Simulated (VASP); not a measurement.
Input of a VASP 6.6.1 run:

Contents of INCAR:

```
PREC     = Accurate       # precision mode
ENCUT    = 500            # plane-wave cutoff, eV
EDIFF    = 1E-6           # SCF threshold, eV
ISMEAR   = 0              # smearing method
SIGMA    = 0.1            # smearing width, eV
LREAL    = F              # projectors in reciprocal space
LASPH    = T              # aspherical terms in the spheres
NELM     = 120            # most SCF steps
ALGO     = Normal         # electronic algorithm
ISIF     = 2              # what is computed and relaxed
LWAVE    = F              # write WAVECAR
LCHARG   = F              # write CHGCAR
GGA      = PE             # functional
NBANDS   = 32             # bands
GGA_COMPAT= F
```

The input KPOINTS:

```
regular mesh
0
Gamma
  6 6 1
```

Contents of POSCAR:

```
HfTeSe5
1.0
    3.7868030517      0.0000000000      0.0000000000
   -1.8934015259      3.2794676419      0.0000000000
    0.0000000000      0.0000000000     16.0858654387
Hf Te Se
1 1 5
Direct
    0.0000000000      0.0000000000      0.9887503000
    0.0000000000      0.0000000000      0.4224291082
    0.3333333333      0.6666666667      0.0865125717
    0.6666666667      0.3333333333      0.8913909752
    0.3333333333      0.6666666667      0.5450814275
    0.6666666667      0.3333333333      0.3088111586
    0.0000000000      0.0000000000      0.6570244588
```

Potentials or basis: VASP PAW PBE potentials, release 64 (Hf_pv, Te, Se).

Command:

```bash
$ cat potpaw_PBE.64/Hf_pv/POTCAR potpaw_PBE.64/Te/POTCAR potpaw_PBE.64/Se/POTCAR > POTCAR
$ mpirun -np 1 vasp_std > vasp.out
```

(1) What does it give for the largest force?

(2) Predict the band gap on the k mesh.

(3) Estimate the pressure.

## Answers

(1) 0.054 eV/Å.

(2) zero (bands 23 and 24 overlap by 0.32 eV).

(3) -0.1 GPa.

Caveat: the k points lie up to 0.39 Å⁻¹ apart; spin-orbit coupling is left out, which moves the levels of the heavy elements; this functional lacks dispersion, which binds layers or chains, so the pressure and a relaxed spacing across them are unreliable.

Run time: the PBE single point behind this (7 atoms in its input) took 2.1 min of wall time on one MPI rank of Intel Xeon 8481C. The host was shared, so the time is rough.
